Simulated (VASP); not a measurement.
# Ti in VASP: relaxation of the atoms with PBE+D3(BJ)

Aim: the relaxation of the atoms of Ti with PBE+D3(BJ).

Program: VASP 6.6.1. These are calculated values, not measurements. Logs are shortened: lines on timing, memory, paths and dates and some standing lists are left out, and cuts for length are marked.

## 1. The cell of the first run

The cell holds a slab with vacuum, 9 atoms: a = 4.495 Å, b = 5.288 Å, c = 19.285 Å, α = 90.00°, β = 90.00°, γ = 115.15°.

## 2. Relaxation of the atoms, PBE+D3(BJ)

Input file INCAR:

```
SYSTEM = Ti
PREC = Accurate
ENCUT = 520
EDIFF = 1E-7
ISMEAR = 0
SIGMA = 0.1
LREAL = .FALSE.
LASPH = .TRUE.
NELM = 80
ALGO = Normal
ISIF = 2
LWAVE = .FALSE.
LCHARG = .FALSE.
LDIPOL = .TRUE.
IDIPOL = 3
DIPOL = 0.5 0.5 0.500
GGA = PE
IVDW = 12
IBRION = 2
NSW = 70
EDIFFG = -0.03
ISYM = 0
KPAR = 4
```

Input file KPOINTS:

```
Automatic mesh
0
G
  7 6 1
  0 0 0
```

Input file POSCAR:

```
Ti
1.0
    4.4945043382      0.0000000000      0.0000000000
   -2.2472521691      4.7862921018      0.0000000000
    0.0000000000      0.0000000000     19.2852986379
Ti
9
Selective dynamics
Direct
    0.5255594000      0.0511188000      0.3629707857  F F F
    0.8306712800      0.6613425600      0.3825463878  F F F
    0.1357831600      0.2715663200      0.4021219898  F F F
    0.3562306800      0.7124613600      0.4804243980  F F F
    0.6613425600      0.3226851200      0.5000000000  T T T
    0.9664544400      0.9329088800      0.5195756020  T T T
    0.1869019600      0.3738039200      0.5978780102  T T T
    0.4920138400      0.9840276800      0.6174536122  T T T
    0.7971257200      0.5942514400      0.6370292143  T T T
```

Potentials or basis: VASP PAW PBE potentials, release 64 (Ti_sv).

Command:

```
> cat potpaw_PBE.64/Ti_sv/POTCAR > POTCAR
> mpirun -np 4 vasp_std > vasp.out
```

OUTCAR:

```text
SYSTEM = Ti
   PREC = Accurate
   ENCUT = 520
   EDIFF = 1E-7
   ISMEAR = 0
   LREAL = .FALSE.
   LASPH = .TRUE.
   NELM = 80
   ISIF = 2
   GGA = PE
   IVDW = 12
   IBRION = 2
   NSW = 70
   EDIFFG = -0.03
   ISYM = 0
 IVDW          = 12

 ion  position               nearest neighbor table
   1  0.526  0.051  0.363-   3 2.59   3 2.59   4 2.79
   2  0.831  0.661  0.383-   5 2.79
   3  0.136  0.272  0.402-   1 2.59   1 2.59   4 2.59   6 2.79
   4  0.356  0.712  0.480-   6 2.59   6 2.59   3 2.59   7 2.79   1 2.79
   5  0.661  0.323  0.500-   2 2.79   8 2.79
   6  0.966  0.933  0.520-   4 2.59   4 2.59   7 2.59   3 2.79   9 2.79
   7  0.187  0.374  0.598-   9 2.59   9 2.59   6 2.59   4 2.79
   8  0.492  0.984  0.617-   5 2.79
   9  0.797  0.594  0.637-   7 2.59   7 2.59   6 2.79

IMPORTANT INFORMATION: All symmetrisations will be switched off!
NOSYMM: (Re-)initialisation of all symmetry stuff for point group C_1.

----------------------------------------------------------------------------------------

                                     Primitive cell

  volume of cell :     414.8655

  direct lattice vectors                    reciprocal lattice vectors
     4.494504338  0.000000000  0.000000000     0.222493945  0.104464999  0.000000000
    -2.247252169  4.786292102  0.000000000     0.000000000  0.208929998  0.000000000
     0.000000000  0.000000000 19.285298638     0.000000000  0.000000000  0.051852969

  length of vectors
     4.494504338  5.287601951 19.285298638     0.245797664  0.208929998  0.051852969

  position of ions in fractional coordinates (direct lattice)
     0.525559400  0.051118800  0.362970786
     0.830671280  0.661342560  0.382546388
     0.135783160  0.271566320  0.402121990
     0.356230680  0.712461360  0.480424398
     0.661342560  0.322685120  0.500000000
     0.966454440  0.932908880  0.519575602
     0.186901960  0.373803920  0.597878010
     0.492013840  0.984027680  0.617453612
     0.797125720  0.594251440  0.637029214

  ion indices of the primitive-cell ions
   primitive index   ion index
                 1           1
                 2           2
                 3           3
                 4           4
                 5           5
                 6           6
                 7           7
                 8           8
                 9           9

[... 106 lines left out ...]
   EFERMI_NEDOS =   21; number of points for ismear=-14 and -15
   IALGO  =     38    algorithm
   IMIX   =      4    mixing-type and parameters
     AMIX     =   0.40;   BMIX     =  1.00
     AMIX_MAG =   1.60;   BMIX_MAG =  1.00
  volume/ion in A,a.u.               =      46.10       311.07
  Fermi-wavevector in a.u.,A,eV,Ry     =   1.045314  1.975358 14.866846  1.092682
  Thomas-Fermi vector in A             =   2.180105
   LORBIT       =      0    0 simple, 1 ext, 2 COOP (PROOUT), +10 PAW based schemes
   GGA     = PE    functional components
   LHFCALC =     F    Hartree Fock is set to
   AEXX    =    0.0000 exact exchange contribution
   IVDW    =    12    specifies the selected vdW correction
   LEPSILON=     F    determine dielectric tensor
   LRPA    =     F    only Hartree local field effects (RPA)
 conjugate gradient relaxation of ions
 non-spin polarized calculation
 Gauss-broadening in eV      SIGMA  =   0.10
  energy-cutoff  :      520.00
  volume of cell :      414.87
 maximum number of plane-waves:     11214
 NGX is ok and might be reduce to    36

--------------------------------------- Ionic step        1  -------------------------------------------

 number of electron     108.0000004 magnetization

 Free energy of the ion-electron system (eV)
  ---------------------------------------------------
  ext. energy  EPLUGINS =         0.00000000
  ---------------------------------------------------
  free energy    TOTEN  =       -65.12357547 eV

  energy without entropy =      -65.03993255  energy(sigma->0) =      -65.08175401

------------------------ aborting loop because EDIFF is reached ----------------------------------------

 Edisp (eV)   -3.77566

 E8    (eV) :    -1.8720
[... 126 lines left out ...]
  FREE ENERGIE OF THE ION-ELECTRON SYSTEM (eV)
  ---------------------------------------------------
  free  energy   TOTEN  =       -68.9225105050 eV

  energy  without entropy=      -68.8404687699  energy(sigma->0) =      -68.88148964

[... ionic steps 4 to 8 ...]

--------------------------------------- Ionic step        9  -------------------------------------------

 number of electron     108.0000007 magnetization

------------------------ aborting loop because EDIFF is reached ----------------------------------------
[... 83 lines left out ...]
  FREE ENERGIE OF THE ION-ELECTRON SYSTEM (eV)
  ---------------------------------------------------
  free  energy   TOTEN  =       -68.9319092547 eV

  energy  without entropy=      -68.8487032112  energy(sigma->0) =      -68.89030623

 dipolmoment           0.000000      0.000000      0.000385 electrons x Angstroem

--------------------------------------- Ionic step       11  -------------------------------------------

 number of electron     108.0000007 magnetization

 dipolmoment           0.000000      0.000000     -0.003599 electrons x Angstroem

 Free energy of the ion-electron system (eV)
  ---------------------------------------------------
  ext. energy  EPLUGINS =         0.00000000
  ---------------------------------------------------
  free energy    TOTEN  =       -65.14576800 eV

  energy without entropy =      -65.06281627  energy(sigma->0) =      -65.10429213

 E-fermi :   0.6893     XC(G=0):  -5.3088

 val. band max:        0.6849119495   @ k =   0.1429  -0.0000   0.0000
 cond. band min:       0.6924108662   @ k =   0.2857   0.3333   0.0000
 fundamental gap:      0.0074989167
 Fermi energy:         0.6893435194

 k-point     1 :       0.0000    0.0000    0.0000
  band No.  band energies     occupation
      1     -56.1814      2.00000
      2     -56.1718      2.00000
      3     -56.1001      2.00000
      4     -56.0810      2.00000
      5     -55.9222      2.00000
      6     -55.8318      2.00000
[... 1463 lines left out ...]
     63       1.6914      0.00000
     64       1.7255      0.00000

------------------------ aborting loop because EDIFF is reached ----------------------------------------

 vacuum level on the upper side and lower side of the slab       (xc-potential included)        -0.180        -0.159

 Edisp (eV)   -3.78641

 E8    (eV) :    -1.8779

  FORCE on cell =-STRESS in cart. coord.  units (eV):
  Direction    XX          YY          ZZ          XY          YZ          ZX
  --------------------------------------------------------------------------------------
  -------------------------------------------------------------------------------------
  Total      -6.06503    -5.64298    -0.18696    -0.00320     0.41407    -0.00214
  in kB     -23.42266   -21.79272    -0.72203    -0.01237     1.59912    -0.00825
  external pressure =      -15.31 kB  Pullay stress =        0.00 kB
[... 24 lines left out ...]
  FREE ENERGIE OF THE ION-ELECTRON SYSTEM (eV)
  ---------------------------------------------------
  free  energy   TOTEN  =       -68.9321765893 eV

  energy  without entropy=      -68.8492248606  energy(sigma->0) =      -68.89070072

 reached required accuracy - stopping structural energy minimisation

 vacuum level on the upper side and lower side of the slab         4.563         4.587
```

Wall time 34 min (4 MPI ranks of Intel Xeon 6975P-C (Granite Rapids), shared host); peak memory 0.77 GiB.

What came out:

```
Free energy                : -68.9322 eV
Energy gained by relaxing  : 3.7 meV/atom
Ionic steps                : 11
Band gap on the k mesh     : zero (bands 54 and 55 overlap by 0.05 eV)
Dispersion energy per atom : -0.421 eV
```

Step by step:
```
step  energy change (eV)  largest force on free atoms (eV/Å)  pressure (GPa)
   1              0.0000                              0.5136           -1.70
   2             -0.0118                              0.3686           -1.67
   3             -0.0233                              0.1350           -1.57
   4             -0.0234                              0.1311           -1.58
   5             -0.0260                              0.0967           -1.57
   6             -0.0284                              0.0721           -1.55
   7             -0.0297                              0.0588           -1.54
   8             -0.0307                              0.0800           -1.53
   9             -0.0317                              0.0679           -1.52
  10             -0.0327                              0.0424           -1.52
  11             -0.0329                              0.0216           -1.53
```

Final structure:
```yaml
crystal:
  lattice:
    - [4.49450, 0.00000, 0.00000]
    - [-2.24725, 4.78629, 0.00000]
    - [0.00000, 0.00000, 19.28530]
  atoms:
    - { symbol: Ti, position: [0.52556, 0.05112, 0.36297] }
    - { symbol: Ti, position: [0.83067, 0.66134, 0.38255] }
    - { symbol: Ti, position: [0.13578, 0.27157, 0.40212] }
    - { symbol: Ti, position: [0.35623, 0.71246, 0.48042] }
    - { symbol: Ti, position: [0.66478, 0.32953, 0.49935] }
    - { symbol: Ti, position: [0.97081, 0.94140, 0.51898] }
    - { symbol: Ti, position: [0.19140, 0.38338, 0.59755] }
    - { symbol: Ti, position: [0.50220, 0.00464, 0.61341] }
    - { symbol: Ti, position: [0.80602, 0.61222, 0.63761] }
```
